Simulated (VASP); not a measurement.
# In3GaAs4 (P-4m2) in VASP: settings compared

The runs below take In3GaAs4 through single point, with PBE, r2SCAN.

Everything below comes from runs of VASP 6.6.1. Logs are shortened: lines on timing, memory, paths and dates and some standing lists are left out, and cuts for length are marked.

## 1. The cell of the first run

The structure is tetragonal, space group P-4m2 (No. 115). The conventional cell has a = 4.237 Å, b = 4.237 Å, c = 12.029 Å, α = 90.00°, β = 90.00°, γ = 90.00°. Ga (site symmetry -4m2) has 4 As at 2.50 Å within 3.3 Å. Within 3.3 Å of As (site symmetry 2mm) lie 2 Ga at 2.50 Å and 2 In at 2.63 Å. Within 3.5 Å of As (site symmetry 2mm) lie 4 In at 2.63 Å. In (site symmetry 2mm) has 4 As at 2.63 Å within 3.5 Å. Within 3.5 Å of In (site symmetry -4m2) lie 4 As at 2.63 Å.

## 2. Single point, PBE

The input, INCAR:

```
PREC = Accurate
ENCUT = 500
EDIFF = 1E-6
ISMEAR = -1
SIGMA = 0.02
LREAL = F
LASPH = T
NELM = 120
ALGO = Normal
ISIF = 2
LWAVE = F
LCHARG = F
GGA = PE
NBANDS = 46
GGA_COMPAT = F
```

The input, KPOINTS:

```
Automatic mesh
0
Gamma
  6 6 2
```

The input, POSCAR:

```
In3GaAs4
1.0
    4.2370617339      0.0000000000      0.0000000000
    0.0000000000      4.2370617339      0.0000000000
    0.0000000000      0.0000000000     12.0291060044
Ga As In
1 4 3
Direct
    0.0000000000      0.0000000000      0.0000000000
    0.0000000000      0.5000000000      0.1110217118
    0.5000000000      0.0000000000      0.3705680706
    0.0000000000      0.5000000000      0.6294319294
    0.5000000000      0.0000000000      0.8889782882
    0.5000000000      0.5000000000      0.2412264170
    0.0000000000      0.0000000000      0.5000000000
    0.5000000000      0.5000000000      0.7587735830
```

Potentials or basis: VASP PAW PBE potentials, release 64 (Ga_d, As, In_d).

Run with:

```bash
$ cat potpaw_PBE.64/Ga_d/POTCAR potpaw_PBE.64/As/POTCAR potpaw_PBE.64/In_d/POTCAR > POTCAR
$ mpirun -np 1 vasp_std > vasp.out
```

OUTCAR:

```text
PREC = Accurate
   ENCUT = 500
   EDIFF = 1E-6
   ISMEAR = -1
   LREAL = F
   LASPH = T
   NELM = 120
   ISIF = 2
   GGA = PE

 ion  position               nearest neighbor table
   1  0.000  0.000  0.000-   2 2.50   5 2.50   2 2.50   5 2.50
   2  0.000  0.500  0.111-   1 2.50   1 2.50   6 2.63   6 2.63
   3  0.500  0.000  0.371-   6 2.63   6 2.63   7 2.63   7 2.63
   4  0.000  0.500  0.629-   8 2.63   8 2.63   7 2.63   7 2.63
   5  0.500  0.000  0.889-   1 2.50   1 2.50   8 2.63   8 2.63
   6  0.500  0.500  0.241-   3 2.63   3 2.63   2 2.63   2 2.63
   7  0.000  0.000  0.500-   3 2.63   4 2.63   4 2.63   3 2.63
   8  0.500  0.500  0.759-   4 2.63   4 2.63   5 2.63   5 2.63

  LATTYP: Found a simple tetragonal cell.
 ALAT       =     4.2370617339
 C/A-ratio  =     2.8390207082

  Lattice vectors:

 A1 = (   4.2370617339,   0.0000000000,   0.0000000000)
 A2 = (   0.0000000000,   4.2370617339,   0.0000000000)
 A3 = (   0.0000000000,   0.0000000000,  12.0291060044)

Analysis of symmetry for initial positions (statically):
=====================================================================
 Subroutine PRICEL returns:
 Original cell was already a primitive cell.

 Routine SETGRP: Setting up the symmetry group for a
 simple tetragonal supercell.

 Subroutine GETGRP returns: Found  8 space group operations
 (whereof  8 operations were pure point group operations)
 out of a pool of 16 trial point group operations.

The static configuration has the point symmetry D_2d.

Analysis of symmetry for dynamics (positions and initial velocities):
=====================================================================
 Subroutine PRICEL returns:
 Original cell was already a primitive cell.

 Routine SETGRP: Setting up the symmetry group for a
 simple tetragonal supercell.

 Subroutine GETGRP returns: Found  8 space group operations
 (whereof  8 operations were pure point group operations)
 out of a pool of 16 trial point group operations.

The dynamic configuration has the point symmetry D_2d.

 Subroutine INISYM returns: Found  8 space group operations
 (whereof  8 operations are pure point group operations),
 and found     1 'primitive' translations

----------------------------------------------------------------------------------------

                                     Primitive cell

  volume of cell :     215.9548

  direct lattice vectors                    reciprocal lattice vectors
     4.237061734  0.000000000  0.000000000     0.236012610  0.000000000  0.000000000
     0.000000000  4.237061734  0.000000000     0.000000000  0.236012610  0.000000000
     0.000000000  0.000000000 12.029106004     0.000000000  0.000000000  0.083131697

  length of vectors
     4.237061734  4.237061734 12.029106004     0.236012610  0.236012610  0.083131697

  position of ions in fractional coordinates (direct lattice)
     0.000000000  0.000000000  0.000000000
     0.000000000  0.500000000  0.111021712
     0.500000000  0.000000000  0.370568071
     0.000000000  0.500000000  0.629431929
     0.500000000  0.000000000  0.888978288
     0.500000000  0.500000000  0.241226417
     0.000000000  0.000000000  0.500000000
     0.500000000  0.500000000  0.758773583

  ion indices of the primitive-cell ions
   primitive index   ion index
                 1           1
                 2           2
                 3           3
                 4           4
                 5           5
                 6           6
                 7           7
                 8           8

----------------------------------------------------------------------------------------

 KPOINTS: Automatic mesh

Automatic generation of k-mesh.
 Grid dimensions read from file:
 generate k-points for:    6    6    2

 Generating k-lattice:

  Cartesian coordinates                     Fractional coordinates (reciprocal lattice)
     0.039335435  0.000000000  0.000000000     0.166666667  0.000000000  0.000000000
     0.000000000  0.039335435  0.000000000     0.000000000  0.166666667  0.000000000
     0.000000000  0.000000000  0.041565849     0.000000000  0.000000000  0.500000000

  Length of vectors
     0.039335435  0.039335435  0.041565849

  Shift w.r.t. Gamma in fractional coordinates (k-lattice)
     0.000000000  0.000000000  0.000000000

 Subroutine IBZKPT returns following result:
 ===========================================

 Found     20 irreducible k-points:

 Following reciprocal coordinates:
            Coordinates               Weight
  0.000000  0.000000  0.000000      1.000000
  0.166667  0.000000  0.000000      4.000000
  0.333333  0.000000  0.000000      4.000000
  0.500000  0.000000  0.000000      2.000000
  0.166667  0.166667  0.000000      4.000000
  0.333333  0.166667  0.000000      8.000000
[... 12 lines left out ...]
  0.500000  0.333333  0.500000      4.000000
  0.500000  0.500000  0.500000      1.000000
[... 28 lines left out ...]
   PSTRESS=    0.0 pullay stress
   NELECT =      72.0000    total number of electrons
   NUPDOWN=      -1.0000    fix difference up-down
   EMIN   =  10.00;   EMAX   =-10.00  energy-range for DOS
   EFERMI =   0.00;   METHOD = LEGACY
   ISMEAR =    -1;   SIGMA  =   0.02  broadening in eV -4-tet -1-fermi 0-gaus
   EFERMI_NEDOS =   21; number of points for ismear=-14 and -15
   IALGO  =     38    algorithm
   IMIX   =      4    mixing-type and parameters
     AMIX     =   0.40;   BMIX     =  1.00
     AMIX_MAG =   1.60;   BMIX_MAG =  1.00
  volume/ion in A,a.u.               =      26.99       182.17
  Fermi-wavevector in a.u.,A,eV,Ry     =   1.135180  2.145179 17.532921  1.288633
  Thomas-Fermi vector in A             =   2.271884
   LORBIT       =      0    0 simple, 1 ext, 2 COOP (PROOUT), +10 PAW based schemes
   GGA     = PE    functional components
   LHFCALC =     F    Hartree Fock is set to
   AEXX    =    0.0000 exact exchange contribution
   IVDW    =     0    specifies the selected vdW correction
   LEPSILON=     F    determine dielectric tensor
   LRPA    =     F    only Hartree local field effects (RPA)
 non-spin polarized calculation
  energy-cutoff  :      500.00
  volume of cell :      215.95
 maximum number of plane-waves:      5508
 NGX is ok and might be reduce to    32
   NGX = 15   NGY = 15   NGZ = 43

 number of electron      72.0000023 magnetization

 Free energy of the ion-electron system (eV)
  ---------------------------------------------------
  ext. energy  EPLUGINS =         0.00000000
  ---------------------------------------------------
  free energy    TOTEN  =       -31.22454614 eV

  energy without entropy =      -31.22366854  energy(sigma->0) =      -31.22410734

 E-fermi :   4.1934     XC(G=0):  -9.1038

 val. band max:        4.1920733326   @ k =   0.0000   0.0000   0.0000
 cond. band min:       4.8540201363   @ k =   0.5000   0.0000   0.0000
 fundamental gap:      0.6619468037
 Fermi energy:         4.1933607179

 k-point     1 :       0.0000    0.0000    0.0000
  band No.  band energies     occupation
      1     -10.6855      2.00000
      2     -10.6330      2.00000
      3     -10.6330      2.00000
      4     -10.6065      2.00000
      5     -10.5634      2.00000
      6     -10.3336      2.00000
[... 38 lines left out ...]
     45       8.0332      0.00000
     46       8.0531      0.00000

 k-point     2 :       0.1667    0.0000    0.0000
  band No.  band energies     occupation
      1     -10.6824      2.00000
      2     -10.6395      2.00000
      3     -10.6326      2.00000
      4     -10.6038      2.00000
      5     -10.5650      2.00000
      6     -10.3264      2.00000
[... 38 lines left out ...]
     45       8.2152      0.00000
     46       8.7408      0.00000

 k-point     3 :       0.3333    0.0000    0.0000
  band No.  band energies     occupation
      1     -10.6779      2.00000
      2     -10.6506      2.00000
      3     -10.6319      2.00000
      4     -10.5989      2.00000
      5     -10.5682      2.00000
      6     -10.3149      2.00000
[... 822 lines left out ...]
     45      10.2864      0.00000
     46      10.5496      0.00000

 k-point    20 :       0.5000    0.5000    0.5000
  band No.  band energies     occupation
      1     -10.6807      2.00000
      2     -10.6807      2.00000
      3     -10.6039      2.00000
      4     -10.5939      2.00000
      5     -10.5770      2.00000
      6     -10.3522      2.00000
[... 38 lines left out ...]
     45      11.4263      0.00000
     46      11.4678      0.00000

------------------------ aborting loop because EDIFF is reached ----------------------------------------

  FORCE on cell =-STRESS in cart. coord.  units (eV):
  Direction    XX          YY          ZZ          XY          YZ          ZX
  --------------------------------------------------------------------------------------
  -------------------------------------------------------------------------------------
  Total        3.1440891      3.1440891      3.1159556      0.0000000      0.0000000      0.0000000
  in kB       23.3261192     23.3261192     23.1173956      0.0000000      0.0000000      0.0000000
  external PRESSURE =      23.2565447 kB  Pullay stress =       0.0000000 kB

 VOLUME and BASIS-vectors are now :
 -----------------------------------------------------------------------------
  energy-cutoff  :      500.00
  volume of cell :      215.95
      direct lattice vectors                 reciprocal lattice vectors
     4.237061734  0.000000000  0.000000000     0.236012610  0.000000000  0.000000000
     0.000000000  4.237061734  0.000000000     0.000000000  0.236012610  0.000000000
     0.000000000  0.000000000 12.029106004     0.000000000  0.000000000  0.083131697

 POSITION                                       TOTAL-FORCE (eV/Angst)
 -----------------------------------------------------------------------------------
      0.00000      0.00000      0.00000        -0.000000     -0.000000      0.000000
      0.00000      2.11853      1.33549        -0.000000     -0.000000      0.001479
      2.11853      0.00000      4.45760        -0.000000     -0.000000      0.002663
      0.00000      2.11853      7.57150         0.000000     -0.000000     -0.002663
      2.11853      0.00000     10.69361         0.000000     -0.000000     -0.001479
      2.11853      2.11853      2.90174        -0.000000      0.000000      0.002725
      0.00000      0.00000      6.01455        -0.000000     -0.000000      0.000000
      2.11853      2.11853      9.12737        -0.000000     -0.000000     -0.002725
 -----------------------------------------------------------------------------------
    total drift:                                0.000000     -0.000000      0.000000

  FREE ENERGIE OF THE ION-ELECTRON SYSTEM (eV)
  ---------------------------------------------------
  free  energy   TOTEN  =       -31.2245461364 eV

  energy  without entropy=      -31.2236685386  energy(sigma->0) =      -31.22410734
```

It took 2.1 min on 1 thread of Intel Xeon 6975P-C (Granite Rapids), shared host; peak memory 0.39 GiB.

Results:

```
Free energy            : -31.2245 eV
Pressure               : 2.3 GPa
Band gap on the k mesh : zero (filled and empty bands touch)
```

Forces on the atoms (eV/Å):
```
Ga   0.000  0.000  0.000
As   0.000  0.000  0.001
As   0.000  0.000  0.003
As   0.000  0.000 -0.003
As   0.000  0.000 -0.001
In   0.000  0.000  0.003
In   0.000  0.000  0.000
In   0.000  0.000 -0.003
```

Caveat: spin-orbit coupling is left out, which moves the levels of the heavy elements.

## 3. Single point, PBE

This run uses another cell than the first one, of 28.11 Å³/atom, 1.041 times its volume.

The input, INCAR:

```
ALGO = Normal
EDIFF = 1E-6
ENCUT = 500
GGA = PE
GGA_COMPAT = F
ISIF = 2
ISMEAR = -1
LASPH = T
LCHARG = F
LREAL = F
LWAVE = F
NBANDS = 46
NELM = 120
PREC = Accurate
SIGMA = 0.02
```

The input, KPOINTS:

```
k-points
0
Gamma
  6 6 2
```

The input, POSCAR:

```
In3GaAs4
1.0
    4.2962101658      0.0000000000      0.0000000000
    0.0000000000      4.2962101658      0.0000000000
    0.0000000000      0.0000000000     12.1823105595
Ga As In
1 4 3
Direct
    0.0000000000      0.0000000000      0.0000000000
    0.0000000000      0.5000000000      0.1114238254
    0.5000000000      0.0000000000      0.3706956561
    0.0000000000      0.5000000000      0.6293043439
    0.5000000000      0.0000000000      0.8885761746
    0.5000000000      0.5000000000      0.2414632884
    0.0000000000      0.0000000000      0.5000000000
    0.5000000000      0.5000000000      0.7585367116
```

Potentials or basis: VASP PAW PBE potentials, release 64 (Ga_d, As, In_d).

Run with:

```bash
$ cat potpaw_PBE.64/Ga_d/POTCAR potpaw_PBE.64/As/POTCAR potpaw_PBE.64/In_d/POTCAR > POTCAR
$ mpirun -np 1 vasp_std > vasp.out
```

Run time: 2.4 min. Hardware: 1 thread of Intel Xeon 6975P-C (Granite Rapids), shared host; peak memory 0.38 GiB.

The run converged. Its results:

```
Free energy            : -31.2894 eV
Pressure               : 0.1 GPa
Largest force          : 0.004 eV/Å
Band gap on the k mesh : zero (filled and empty bands touch)
```

Forces in eV/Å, atoms in the order of the input:
```
Ga   0.000  0.000  0.000
As   0.000  0.000  0.004
As   0.000  0.000  0.001
As   0.000  0.000 -0.001
As   0.000  0.000 -0.004
In   0.000  0.000  0.003
In   0.000  0.000  0.000
In   0.000  0.000 -0.003
```

Levels at points of the mesh, in eV from the Fermi level:
| k point | band 33 | band 34 | band 35 | band 36 | band 37 | band 38 | band 39 | band 40 |
| --- | --- | --- | --- | --- | --- | --- | --- | --- |
| (0.00, 0.00, 0.00) | -1.22 | -0.49 | -0.08 | 0.00 | 0.00 | 1.56 | 1.63 | 2.23 |
| (0.50, 0.00, 0.00) | -0.95 | -0.89 | -0.83 | -0.81 | 0.59 | 0.89 | 2.20 | 2.68 |
| (0.50, 0.50, 0.00) | -2.28 | -2.22 | -2.22 | -2.14 | 1.60 | 1.60 | 1.85 | 2.00 |
| (0.00, 0.00, 0.50) | -0.58 | -0.58 | -0.42 | -0.42 | 1.25 | 1.41 | 1.81 | 1.82 |
| (0.50, 0.00, 0.50) | -1.43 | -0.88 | -0.83 | -0.83 | 1.28 | 1.82 | 1.86 | 1.95 |
| (0.50, 0.50, 0.50) | -2.52 | -2.45 | -2.45 | -2.43 | 2.46 | 2.46 | 2.55 | 2.55 |

Caveat: spin-orbit coupling is left out, which moves the levels of the heavy elements.

## 4. Single point, r2SCAN

The input, POSCAR:

```
In3GaAs4
1.0
    4.2370617339      0.0000000000      0.0000000000
    0.0000000000      4.2370617339      0.0000000000
    0.0000000000      0.0000000000     12.0291060044
Ga As In
1 4 3
Direct
    0.0000000000      0.0000000000      0.0000000000
    0.0000000000      0.5000000000      0.1110217118
    0.5000000000      0.0000000000      0.3705680706
    0.0000000000      0.5000000000      0.6294319294
    0.5000000000      0.0000000000      0.8889782882
    0.5000000000      0.5000000000      0.2412264170
    0.0000000000      0.0000000000      0.5000000000
    0.5000000000      0.5000000000      0.7587735830
```

The input, INCAR.step1:

```
SYSTEM = In3GaAs4
PREC     = Accurate       ! precision mode
ENCUT    = 550            ! plane-wave cutoff, eV
ISMEAR   = -1             ! smearing method
SIGMA    = 0.02           ! smearing width, eV
LREAL    = .FALSE.        ! projectors in reciprocal space
LASPH    = .TRUE.         ! aspherical terms in the spheres
NELM     = 120            ! most SCF steps
NBANDS   = 46             ! bands
GGA      = PE             ! functional
ALGO     = Normal         ! electronic algorithm
EDIFF    = 1E-5           ! SCF threshold, eV
LWAVE    = .TRUE.         ! write WAVECAR
LCHARG   = .FALSE.        ! write CHGCAR
GGA_COMPAT= .FALSE.
```

The input, INCAR.step2:

```
SYSTEM = In3GaAs4
PREC     = Accurate       ! precision mode
ENCUT    = 550            ! plane-wave cutoff, eV
EDIFF    = 1E-6           ! SCF threshold, eV
ISMEAR   = -1             ! smearing method
SIGMA    = 0.02           ! smearing width, eV
LREAL    = .FALSE.        ! projectors in reciprocal space
LASPH    = .TRUE.         ! aspherical terms in the spheres
NELM     = 120            ! most SCF steps
ALGO     = Normal         ! electronic algorithm
ISIF     = 2              ! what is computed and relaxed
LWAVE    = .FALSE.        ! write WAVECAR
LCHARG   = .FALSE.        ! write CHGCAR
METAGGA  = R2SCAN         ! meta-GGA
LMIXTAU  = .TRUE.       
NBANDS   = 46             ! bands
ISTART   = 1            
GGA_COMPAT= .FALSE.
```

The input, KPOINTS:

```
regular mesh
0
G
  6 6 2
  0 0 0
```

Run with:

```bash
$ cat potpaw_PBE.64/Ga_d/POTCAR potpaw_PBE.64/As/POTCAR potpaw_PBE.64/In_d/POTCAR > POTCAR
$ cp INCAR.step1 INCAR
$ mpirun -np 1 vasp_std > vasp.out
$ cp INCAR.step2 INCAR
$ mpirun -np 1 vasp_std > vasp.out
```

Run time: 7.1 min. Hardware: 1 thread of Intel Xeon 6975P-C (Granite Rapids), shared host; peak memory 0.47 GiB.

It converged, with:

| Quantity | Value |
| --- | --- |
| Free energy | -141.0733 eV |
| Pressure | 0.0 GPa |
| Largest force | 0.005 eV/Å |
| Band gap on the k mesh | 0.16 eV, direct |

Forces in eV/Å, atoms in the order of the input:
```
Ga   0.000  0.000  0.000
As   0.000  0.000  0.005
As   0.000  0.000  0.002
As   0.000  0.000 -0.002
As   0.000  0.000 -0.005
In   0.000  0.000  0.000
In   0.000  0.000  0.000
In   0.000  0.000  0.000
```

Levels at points of the mesh, in eV from the valence-band top:
| k point | band 32 | band 33 | band 34 | band 35 | band 36 | band 37 | band 38 | band 39 | band 40 | band 41 |
| --- | --- | --- | --- | --- | --- | --- | --- | --- | --- | --- |
| (0.00, 0.00, 0.00) | -1.33 | -1.33 | -0.10 | 0.00 | 0.00 | 0.16 | 1.77 | 1.92 | 2.51 | 2.71 |
| (0.50, 0.00, 0.00) | -1.06 | -1.04 | -0.97 | -0.90 | -0.88 | 0.99 | 1.35 | 2.64 | 3.18 | 4.86 |
| (0.50, 0.50, 0.00) | -2.98 | -2.50 | -2.43 | -2.43 | -2.34 | 1.81 | 1.81 | 2.15 | 2.29 | 4.53 |
| (0.00, 0.00, 0.50) | -1.94 | -0.64 | -0.64 | -0.45 | -0.45 | 1.58 | 1.71 | 2.19 | 2.20 | 2.49 |
| (0.50, 0.00, 0.50) | -1.93 | -1.58 | -0.95 | -0.90 | -0.90 | 1.65 | 2.28 | 2.35 | 2.42 | 4.65 |
| (0.50, 0.50, 0.50) | -2.78 | -2.75 | -2.67 | -2.67 | -2.64 | 2.71 | 2.71 | 2.83 | 2.83 | 3.00 |

Caveat: the PAW data sets were made with another functional, which shifts forces and pressure a little; spin-orbit coupling is left out, which moves the levels of the heavy elements.

## 5. Overview

| level | cell | cutoff (eV) | gap on the mesh (eV) | pressure (GPa) |
| --- | --- | --- | --- | --- |
| PBE | a = 4.237, b = 4.237, c = 12.029 Å, 8 atoms | 500 | none | 2.3 |
| PBE | a = 4.296, b = 4.296, c = 12.182 Å, 8 atoms | 500 | none | 0.1 |
| r2SCAN | a = 4.237, b = 4.237, c = 12.029 Å, 8 atoms | 550 | 0.16 | 0.0 |

Alike in all rows: task single point; potentials or basis VASP PAW PBE potentials, release 64 (Ga_d, As, In_d); no spin polarisation; k mesh 6 × 6 × 2; smearing fermi-dirac 0.02 eV.

Caveats: spin-orbit coupling is left out, which moves the levels of the heavy elements; the PAW data sets were made with another functional, which shifts forces and pressure a little (some runs).

Absolute energies hang on the potentials; compare differences alone.
